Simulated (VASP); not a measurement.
# MoF2 (P4/mmm) in VASP: single point with PBE

Aim: the single point of MoF2 with PBE.

All numbers are computed with VASP 6.6.1; they aren't measurements. Logs are shortened: lines on timing, memory, paths and dates and some standing lists are left out, and cuts for length are marked.

## (1) The cell of the first run

Symmetry: P4/mmm, No. 123, tetragonal system. The conventional cell has a = 4.094 Å, b = 4.094 Å, c = 2.531 Å, α = 90.00°, β = 90.00°, γ = 90.00°. Within 2.7 Å of Mo (site symmetry 4/mmm) lie 4 F at 2.05 Å and 2 Mo at 2.53 Å. Within 2.7 Å of F (site symmetry mmm) lie 2 Mo at 2.05 Å and 2 F at 2.53 Å.

## (2) Single point, PBE, collinear spin (atoms taken out)

The input, INCAR:

```
SYSTEM = MoF2
ALGO = Fast
EDIFF = 1E-6
ENCUT = 520
GGA = PE
ISIF = 2
ISMEAR = 0
ISPIN = 2
LASPH = .TRUE.
LCHARG = .TRUE.
LELF = .TRUE.
LMAXMIX = 4
LORBIT = 11
LREAL = .FALSE.
LVHAR = .TRUE.
LWAVE = .FALSE.
MAGMOM = 0.27 0 0
NBANDS = 25
NELM = 150
PREC = Accurate
SIGMA = 0.1
```

The input, KPOINTS:

```
k-points
0
G
  12 12 18
  0 0 0
```

The input, POSCAR:

```
MoF2
1.0
    4.0935617361      0.0000000000      0.0000000000
    0.0000000000      4.0935617361      0.0000000000
    0.0000000000      0.0000000000      2.5311923951
Mo F
1 2
Direct
    0.0000000000      0.0000000000      0.0000000000
    0.5000000000      0.0000000000      0.0000000000
    0.0000000000      0.5000000000      0.0000000000
```

Potentials or basis: VASP PAW PBE potentials, release 64 (Mo_sv, F).

The run is started by

```
cat potpaw_PBE.64/Mo_sv/POTCAR potpaw_PBE.64/F/POTCAR > POTCAR
mpirun -np 1 vasp_std > vasp.out
```

OUTCAR:

```text
SYSTEM = MoF2
   EDIFF = 1E-6
   ENCUT = 520
   GGA = PE
   ISIF = 2
   ISMEAR = 0
   ISPIN = 2
   LASPH = .TRUE.
   LORBIT = 11
   LREAL = .FALSE.
   NELM = 150
   PREC = Accurate

 ion  position               nearest neighbor table
   1  0.000  0.000  0.000-   2 2.05   3 2.05   3 2.05   2 2.05
   2  0.500  0.000  0.000-   1 2.05   1 2.05
   3  0.000  0.500  0.000-   1 2.05   1 2.05

  LATTYP: Found a simple tetragonal cell.
 ALAT       =     4.0935617361
 C/A-ratio  =     0.6183349753

  Lattice vectors:

 A1 = (   4.0935617361,   0.0000000000,   0.0000000000)
 A2 = (   0.0000000000,   4.0935617361,   0.0000000000)
 A3 = (   0.0000000000,   0.0000000000,   2.5311923951)

Analysis of symmetry for initial positions (statically):
=====================================================================
 Subroutine PRICEL returns:
 Original cell was already a primitive cell.

 Routine SETGRP: Setting up the symmetry group for a
 simple tetragonal supercell.

 Subroutine GETGRP returns: Found 16 space group operations
 (whereof 16 operations were pure point group operations)
 out of a pool of 16 trial point group operations.

The static configuration has the point symmetry D_4h.

Analysis of symmetry for dynamics (positions and initial velocities):
=====================================================================
 Subroutine PRICEL returns:
 Original cell was already a primitive cell.

 Routine SETGRP: Setting up the symmetry group for a
 simple tetragonal supercell.

 Subroutine GETGRP returns: Found 16 space group operations
 (whereof 16 operations were pure point group operations)
 out of a pool of 16 trial point group operations.

The dynamic configuration has the point symmetry D_4h.

Analysis of structural, dynamic, and magnetic symmetry:
=====================================================================
 Subroutine PRICEL returns:
 Original cell was already a primitive cell.

 Routine SETGRP: Setting up the symmetry group for a
 simple tetragonal supercell.

 Subroutine GETGRP returns: Found 16 space group operations
 (whereof 16 operations were pure point group operations)
 out of a pool of 16 trial point group operations.

The overall configuration has the point symmetry D_4h.

 Subroutine INISYM returns: Found 16 space group operations
 (whereof 16 operations are pure point group operations),
 and found     1 'primitive' translations

----------------------------------------------------------------------------------------
[... 120 lines left out ...]
   GGA     = PE    functional components
   LHFCALC =     F    Hartree Fock is set to
   AEXX    =    0.0000 exact exchange contribution
   IVDW    =     0    specifies the selected vdW correction
   LEPSILON=     F    determine dielectric tensor
   LRPA    =     F    only Hartree local field effects (RPA)
 spin polarized calculation
 RMM-DIIS sequential band-by-band and
 Gauss-broadening in eV      SIGMA  =   0.10
  energy-cutoff  :      520.00
  volume of cell :       42.42
 maximum number of plane-waves:      1162
   NGX = 15   NGY = 15   NGZ =  9

 number of electron      28.0000006 magnetization       0.4846394

 Free energy of the ion-electron system (eV)
  ---------------------------------------------------
  ext. energy  EPLUGINS =         0.00000000
  ---------------------------------------------------
  free energy    TOTEN  =       -19.44773786 eV

  energy without entropy =      -19.43793121  energy(sigma->0) =      -19.44283453

 E-fermi :   5.2659     XC(G=0): -10.0572

 val. band max:        5.2633881975   @ k =   0.3333   0.2500   0.2222
 cond. band min:       5.2670924278   @ k =   0.1667   0.1667   0.2222
 fundamental gap:      0.0037042303
 Fermi energy:         5.2659465166

 spin component 1

 k-point     1 :       0.0000    0.0000    0.0000
  band No.  band energies     occupation
      1     -56.8568      1.00000
      2     -31.1927      1.00000
      3     -31.1927      1.00000
      4     -29.6234      1.00000
      5     -20.4465      1.00000
      6     -20.2672      1.00000
[... 661 lines left out ...]
     24      23.4954      0.00000
     25      24.6188      0.00000

 [... further k-points ...]

 spin component 2

 k-point     1 :       0.0000    0.0000    0.0000
  band No.  band energies     occupation
      1     -56.5760      1.00000
      2     -30.8059      1.00000
      3     -30.8059      1.00000
      4     -29.4755      1.00000
      5     -20.4120      1.00000
      6     -20.2371      1.00000
[... 661 lines left out ...]
     24      23.6391      0.00000
     25      24.7452      0.00000

 [... further k-points ...]

------------------------ aborting loop because EDIFF is reached ----------------------------------------

  FORCE on cell =-STRESS in cart. coord.  units (eV):
  Direction    XX          YY          ZZ          XY          YZ          ZX
  --------------------------------------------------------------------------------------
  -------------------------------------------------------------------------------------
  Total        0.1101260      0.1101260     -0.0302389      0.0000000     -0.0000000      0.0000000
  in kB        4.1598021      4.1598021     -1.1422186      0.0000000     -0.0000000      0.0000000
  external PRESSURE =       2.3924619 kB  Pullay stress =       0.0000000 kB

 VOLUME and BASIS-vectors are now :
 -----------------------------------------------------------------------------
  energy-cutoff  :      520.00
  volume of cell :       42.42
      direct lattice vectors                 reciprocal lattice vectors
     4.093561736  0.000000000  0.000000000     0.244286043  0.000000000  0.000000000
     0.000000000  4.093561736  0.000000000     0.000000000  0.244286043  0.000000000
     0.000000000  0.000000000  2.531192395     0.000000000  0.000000000  0.395070719

 POSITION                                       TOTAL-FORCE (eV/Angst)
 -----------------------------------------------------------------------------------
      0.00000      0.00000      0.00000         0.000000      0.000000      0.000000
      2.04678      0.00000      0.00000         0.000000      0.000000      0.000000
      0.00000      2.04678      0.00000         0.000000      0.000000      0.000000
 -----------------------------------------------------------------------------------
    total drift:                               -0.000000      0.000000      0.000000

  FREE ENERGIE OF THE ION-ELECTRON SYSTEM (eV)
  ---------------------------------------------------
  free  energy   TOTEN  =       -19.4477378553 eV

  energy  without entropy=      -19.4379312132  energy(sigma->0) =      -19.44283453

 total charge

# of ion       s       p       d       tot
------------------------------------------
    1        2.267   6.120   3.945  12.332
    2        1.734   4.366   0.000   6.100
    3        1.734   4.366   0.000   6.100
--------------------------------------------------
tot          5.736  14.852   3.945  24.532

 magnetization (x)

# of ion       s       p       d       tot
------------------------------------------
    1        0.002   0.005   0.403   0.411
    2       -0.000   0.015   0.000   0.015
    3       -0.000   0.015   0.000   0.015
--------------------------------------------------
tot          0.002   0.036   0.403   0.441
```

stdout:

```text
POSCAR found type information on POSCAR MoF
 POSCAR found :  2 types and       3 ions
 scaLAPACK will be used
 LDA part: xc-table for (Slater+PW92), standard interpolation
 POSCAR, INCAR and KPOINTS ok, starting setup
 FFT: planning ... GRIDC
 FFT: planning ... GRID_SOFT
 FFT: planning ... GRID
 WAVECAR not read
 entering main loop
WARNING in EDDRMM: call to ZHEGV failed, returncode =   8  4     25
```

Run time: 12 min. Hardware: 1 thread of Oxide Virtual Turin-like, shared host; peak memory 0.45 GiB.

Results:

```yaml
Free_energy: -19.4477 eV
Pressure: 0.2 GPa
Net_moment: 0.48 μB per cell
Site_moments: Mo +0.41; F +0.01 μB
Valence_electrons_inside_the_program's_atomic_spheres: Mo 12.33; F 6.10
```

Stress tensor (GPa, compression positive):
```
 0.42  0.00  0.00
 0.00  0.42  0.00
 0.00  0.00 -0.11
```

Levels at points of the mesh, in eV from the Fermi level:
Spin up:
```tsv
k point	band 10	band 11	band 12	band 13	band 14	band 15	band 16	band 17	band 18	band 19
(0.00, 0.00, 0.00)	-6.28	-5.00	-4.85	-4.41	-1.68	0.80	1.77	1.77	1.93	8.72
(0.50, 0.00, 0.00)	-6.69	-5.19	-4.92	-4.34	-0.38	1.70	1.78	2.40	4.71	6.02
(0.50, 0.50, 0.00)	-5.66	-5.18	-5.18	-4.26	0.52	2.41	2.41	4.67	6.08	6.08
(0.00, 0.00, 0.50)	-6.97	-5.88	-5.88	-3.05	-3.05	-0.74	1.37	3.29	6.56	10.10
(0.50, 0.00, 0.50)	-6.88	-6.46	-6.09	-2.99	-1.28	0.29	2.25	5.33	6.17	9.99
(0.50, 0.50, 0.50)	-8.16	-7.42	-5.36	-1.25	-1.25	1.05	4.97	5.49	5.51	7.86
```
Spin down:
| k point | band 12 | band 13 | band 14 | band 15 | band 16 | band 17 |
| --- | --- | --- | --- | --- | --- | --- |
| (0.00, 0.00, 0.00) | -4.83 | -4.23 | -0.96 | 0.94 | 2.01 | 2.01 |
| (0.50, 0.00, 0.00) | -4.90 | -4.15 | 0.28 | 1.87 | 2.02 | 2.63 |
| (0.50, 0.50, 0.00) | -5.15 | -4.08 | 1.17 | 2.64 | 2.64 | 4.78 |
| (0.00, 0.00, 0.50) | -5.82 | -2.85 | -2.85 | 0.04 | 1.52 | 3.63 |
| (0.50, 0.00, 0.50) | -6.01 | -2.79 | -1.11 | 1.01 | 2.45 | 5.57 |
| (0.50, 0.50, 0.50) | -5.29 | -1.07 | -1.07 | 1.76 | 5.09 | 5.61 |

Caveat: the cell differs from its parent crystal (atoms taken out); a moment this small can come from the mesh or the smearing.
